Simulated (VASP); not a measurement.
# Tl (C2/c) in VASP: a series of runs

The runs below take Tl through single point, with RPBE.

Program: VASP 6.6.1. These are calculated values, not measurements. Logs are shortened: lines on timing, memory, paths and dates and some standing lists are left out, and cuts for length are marked.

## 1. The cell of the first run

The structure is monoclinic, space group C2/c (No. 15). Conventional cell: a = 3.327 Å, b = 11.446 Å, c = 3.444 Å, α = 90.00°, β = 114.21°, γ = 90.00°. Within 4.4 Å of Tl (site symmetry 2) lie 14 Tl at 3.33 to 4.23 Å.

## 2. Single point, RPBE (29.90 Å³/atom)

File INCAR:

```
PREC = Accurate
ENCUT = 520
EDIFF = 1E-6
ISMEAR = -1
SIGMA = 0.1
LREAL = False
LASPH = True
NELM = 100
ALGO = Normal
ISIF = 2
LWAVE = False
LCHARG = True
GGA = RP
LELF = True
LVHAR = True
NBANDS = 20
```

File KPOINTS:

```
regular mesh
0
Gamma
  12 12 11
```

File POSCAR:

```
Tl
1.0
   -4.0862333884      4.0069965288      1.6623796831
    4.0069965288     -4.0862333884      1.6623796831
    2.2657317335      2.2657317335     -1.8075021365
Tl
2
Direct
    0.9974817750      0.0025182250      1.0000000000
    0.7525182250      0.2474817750      0.5000000000
```

Potentials or basis: VASP PAW PBE potentials, release 64 (Tl_d).

On the command line:

```bash
$ cat potpaw_PBE.64/Tl_d/POTCAR > POTCAR
$ mpirun -np 1 vasp_std > vasp.out
```

OUTCAR:

```text
PREC = Accurate
   ENCUT = 520
   EDIFF = 1E-6
   ISMEAR = -1
   LREAL = False
   LASPH = True
   NELM = 100
   ISIF = 2
   GGA = RP

 ion  position               nearest neighbor table
   1  0.997  0.003  0.000-   2 3.35   2 3.35   2 3.39   2 3.39   2 3.99   2 3.99
   2  0.753  0.247  0.500-   1 3.35   1 3.35   1 3.39   1 3.39   1 3.99   1 3.99

  Warning from LATTYP: Got some problem with cell dimensions!
  Tried to take original basis but could not verify dimensions!
  LATTYP: Found a base centered monoclinic cell.
 ALAT       =     3.3266472315
 B/A-ratio  =     3.4405678498
 C/A-ratio  =     1.0353836439
 COS(beta)  =    -0.4100147070

  Lattice vectors:

 A1 = (   4.0862333884,  -4.0069965288,  -1.6623796831)
 A2 = (  -4.0069965288,   4.0862333884,  -1.6623796831)
 A3 = (   2.1864948739,   2.1864948739,   1.5172572297)

Analysis of symmetry for initial positions (statically):
=====================================================================
 Subroutine PRICEL returns:
 Original cell was already a primitive cell.

 Routine SETGRP: Setting up the symmetry group for a
 base centered monoclinic supercell.

 Subroutine GETGRP returns: Found  4 space group operations
 (whereof  2 operations were pure point group operations)
 out of a pool of  4 trial point group operations.

The static configuration has the point symmetry C_2 .
 The point group associated with its full space group is C_2h.

Analysis of symmetry for dynamics (positions and initial velocities):
=====================================================================
 Subroutine PRICEL returns:
 Original cell was already a primitive cell.

 Routine SETGRP: Setting up the symmetry group for a
 base centered monoclinic supercell.

 Subroutine GETGRP returns: Found  4 space group operations
 (whereof  2 operations were pure point group operations)
 out of a pool of  4 trial point group operations.

The dynamic configuration has the point symmetry C_2 .
 The point group associated with its full space group is C_2h.

 Subroutine INISYM returns: Found  4 space group operations
 (whereof  2 operations are pure point group operations),
 and found     1 'primitive' translations

----------------------------------------------------------------------------------------

                                     Primitive cell
[... 85 lines left out ...]
   ISPIN  =      1    spin polarized calculation?
   LNONCOLLINEAR =      F non collinear calculations
   LSORBIT =      F    spin-orbit coupling
   LASPH  =      T    aspherical Exc in radial PAW
   ENCUT  =  520.0 eV  38.22 Ry    6.18 a.u.  11.08 11.08  6.84*2*pi/ulx,y,z
   NELM   =    100;   NELMIN=  2; NELMDL= -5     # of ELM steps
   EDIFF  = 0.1E-05   stopping-criterion for ELM
   LREAL  =      F    real-space projection
   EDIFFG = 0.1E-04   stopping-criterion for IOM
   NSW    =      0    number of steps for IOM
   IBRION =     -1    ionic relax: 0-MD 1-quasi-New 2-CG
   NFREE  =      0    steps in history (QN), initial steepest desc. (CG)
   ISIF   =      2    stress and relaxation
   ISYM   =      2    0-nonsym 1-usesym 2-fastsym
   POTIM  = 0.5000    time-step for ionic-motion
   TEBEG  =    0.0;   TEEND  =   0.0 temperature during run
   PSTRESS=    0.0 pullay stress
   NELECT =      26.0000    total number of electrons
   NUPDOWN=      -1.0000    fix difference up-down
   EMIN   =  10.00;   EMAX   =-10.00  energy-range for DOS
   EFERMI =   0.00;   METHOD = LEGACY
   ISMEAR =    -1;   SIGMA  =   0.10  broadening in eV -4-tet -1-fermi 0-gaus
   EFERMI_NEDOS =   21; number of points for ismear=-14 and -15
   IALGO  =     38    algorithm
   IMIX   =      4    mixing-type and parameters
     AMIX     =   0.40;   BMIX     =  1.00
     AMIX_MAG =   1.60;   BMIX_MAG =  1.00
  volume/ion in A,a.u.               =      29.90       201.80
  Fermi-wavevector in a.u.,A,eV,Ry     =   1.240170  2.343582 20.926057  1.538022
  Thomas-Fermi vector in A             =   2.374622
   LORBIT       =      0    0 simple, 1 ext, 2 COOP (PROOUT), +10 PAW based schemes
   GGA     = RP    functional components
   LHFCALC =     F    Hartree Fock is set to
   AEXX    =    0.0000 exact exchange contribution
   IVDW    =     0    specifies the selected vdW correction
   LEPSILON=     F    determine dielectric tensor
   LRPA    =     F    only Hartree local field effects (RPA)
 non-spin polarized calculation
  energy-cutoff  :      520.00
  volume of cell :       59.81
 maximum number of plane-waves:      1639
 NGX is ok and might be reduce to    48

 number of electron      25.9999997 magnetization

 Free energy of the ion-electron system (eV)
  ---------------------------------------------------
  ext. energy  EPLUGINS =         0.00000000
  ---------------------------------------------------
  free energy    TOTEN  =        -3.56099141 eV

  energy without entropy =       -3.52131419  energy(sigma->0) =       -3.54115280

 E-fermi :   6.2751     XC(G=0):  -9.8365

 val. band max:        6.2745333161   @ k =  -0.1667  -0.2500   0.1818
 cond. band min:       6.2772696337   @ k =   0.2500   0.0833   0.0909
 fundamental gap:      0.0027363177
 Fermi energy:         6.2751037269

 k-point     1 :       0.0000    0.0000    0.0000
  band No.  band energies     occupation
      1      -5.5352      2.00000
      2      -5.5327      2.00000
      3      -5.4872      2.00000
      4      -5.3357      2.00000
      5      -5.3126      2.00000
      6      -5.1762      2.00000
[... 541 lines left out ...]
     19      15.1991      0.00000
     20      15.9608      0.00000

 [... further k-points ...]

------------------------ aborting loop because EDIFF is reached ----------------------------------------

  FORCE on cell =-STRESS in cart. coord.  units (eV):
  Direction    XX          YY          ZZ          XY          YZ          ZX
  --------------------------------------------------------------------------------------
  -------------------------------------------------------------------------------------
  Total        1.2536171      1.2536171      1.3006500     -0.0519319      0.0779168      0.0779168
  in kB       33.5831472     33.5831472     34.8431111     -1.3912030      2.0873137      2.0873142
  external PRESSURE =      34.0031352 kB  Pullay stress =       0.0000000 kB

 VOLUME and BASIS-vectors are now :
 -----------------------------------------------------------------------------
  energy-cutoff  :      520.00
  volume of cell :       59.81
      direct lattice vectors                 reciprocal lattice vectors
    -4.086233388  4.006996529  1.662379683     0.060517195  0.184077258  0.306602910
     4.006996529 -4.086233388  1.662379683     0.184077258  0.060517195  0.306602910
     2.265731734  2.265731734 -1.807502136     0.224956221  0.224956221  0.010722475

 POSITION                                       TOTAL-FORCE (eV/Angst)
 -----------------------------------------------------------------------------------
     -4.06585      3.98662      1.66238        -0.043569      0.043569      0.000000
     -0.95044      3.13694      0.75863         0.043569     -0.043569     -0.000000
 -----------------------------------------------------------------------------------
    total drift:                                0.000000      0.000000     -0.000000

  FREE ENERGIE OF THE ION-ELECTRON SYSTEM (eV)
  ---------------------------------------------------
  free  energy   TOTEN  =        -3.5609914123 eV

  energy  without entropy=       -3.5213141949  energy(sigma->0) =       -3.54115280
```

stdout:

```text
POSCAR found type information on POSCAR Tl
 POSCAR found :  1 types and       2 ions
 scaLAPACK will be used
 -----------------------------------------------------------------------------
|                                                                             |
|                                                                             |
|     You enforced a specific xc type in the INCAR file but a different       |
|     I HOPE YOU KNOW WHAT YOU ARE DOING!                                     |
|                                                                             |
 -----------------------------------------------------------------------------

 LDA part: xc-table for (Slater+PW92), standard interpolation
 POSCAR, INCAR and KPOINTS ok, starting setup
 FFT: planning ... GRIDC
 FFT: planning ... GRID_SOFT
 FFT: planning ... GRID
 WAVECAR not read
 entering main loop
```

Wall time 3.5 min (1 thread of Intel Xeon 6975P-C (Granite Rapids), shared host); peak memory 0.55 GiB.

Results:

- Free energy: -3.5610 eV
- Pressure: 3.4 GPa
- Largest force: 0.062 eV/Å
- Band gap on the k mesh: zero (bands 13 and 14 overlap by 5.45 eV)

Forces on the atoms (eV/Å):
```
Tl  -0.044  0.044  0.000
Tl   0.044 -0.044  0.000
```

Stress tensor (GPa, compression positive):
```
 3.36 -0.14  0.21
-0.14  3.36  0.21
 0.21  0.21  3.48
```

Levels at points of the mesh, in eV from the Fermi level:
```
           k point  band 10  band 11  band 12  band 13  band 14  band 15  band 16  band 17
(0.00, 0.00, 0.00)   -11.15    -9.78    -5.43    -2.76     6.62     9.27     9.34     9.71
(0.50, 0.00, 0.00)   -11.08    -4.93    -3.66    -1.55    -0.67     2.90     3.84     5.04
(0.50, 0.50, 0.00)   -11.18    -8.57    -8.35     2.69     2.88     7.43     8.19     8.71
```

Caveat: the cell stands under pressure; the PAW data sets were made with another functional, which shifts forces and pressure a little; spin-orbit coupling is left out, which moves the levels of the heavy elements.

## 3. Single point, RPBE (31.26 Å³/atom)

This run uses another cell than the first one, of 31.26 Å³/atom.

File INCAR:

```
SYSTEM = Tl
  ALGO = Normal
  EDIFF = 1E-7
  ENCUT = 520
  GGA = RP
  ISIF = 2
  ISMEAR = -1
  LASPH = .TRUE.
  LCHARG = .FALSE.
  LREAL = .FALSE.
  LWAVE = .FALSE.
  NBANDS = 20
  NELM = 80
  PREC = Accurate
  SIGMA = 0.1
```

File KPOINTS:

```
k-points
0
G
  12 12 11
  0 0 0
```

File POSCAR:

```
Tl
1.0
   -4.1472309393      4.0668112656      1.6871949787
    4.0668112656     -4.1472309393      1.6871949787
    2.2995536114      2.2995536114     -1.8344837582
Tl
2
Direct
    0.9974817750      0.0025182250      1.0000000000
    0.7525182250      0.2474817750      0.5000000000
```

Potentials or basis: VASP PAW PBE potentials, release 64 (Tl_d).

On the command line:

```bash
$ cat potpaw_PBE.64/Tl_d/POTCAR > POTCAR
$ mpirun -np 1 vasp_std > vasp.out
```

Run time: 3.9 min. Hardware: 1 thread of Intel Xeon 6975P-C (Granite Rapids), shared host; peak memory 0.56 GiB.

Results (log left out):

```
Free energy            : -3.6073 eV
Pressure               : 1.9 GPa
Largest force          : 0.046 eV/Å
Band gap on the k mesh : zero (bands 13 and 14 overlap by 5.16 eV)
```

Forces on the atoms (eV/Å):
```
Tl  -0.033  0.033  0.000
Tl   0.033 -0.033  0.000
```

Stress tensor (GPa, compression positive):
```
 1.92 -0.11  0.15
-0.11  1.92  0.15
 0.15  0.15  2.00
```

Levels at points of the mesh, in eV from the Fermi level:
| k point | band 9 | band 10 | band 11 | band 12 | band 13 | band 14 | band 15 | band 16 | band 17 | band 18 |
| --- | --- | --- | --- | --- | --- | --- | --- | --- | --- | --- |
| (0.00, 0.00, 0.00) | -11.31 | -11.17 | -9.51 | -5.44 | -2.60 | 6.39 | 8.94 | 8.98 | 9.33 | 10.15 |
| (0.50, 0.00, 0.00) | -11.12 | -11.11 | -4.97 | -3.70 | -1.53 | -0.60 | 2.81 | 3.73 | 4.87 | 5.24 |
| (0.50, 0.50, 0.00) | -11.22 | -11.20 | -8.36 | -8.15 | 2.56 | 2.74 | 7.14 | 7.87 | 8.47 | 9.92 |

Caveat: the PAW data sets were made with another functional, which shifts forces and pressure a little; spin-orbit coupling is left out, which moves the levels of the heavy elements.
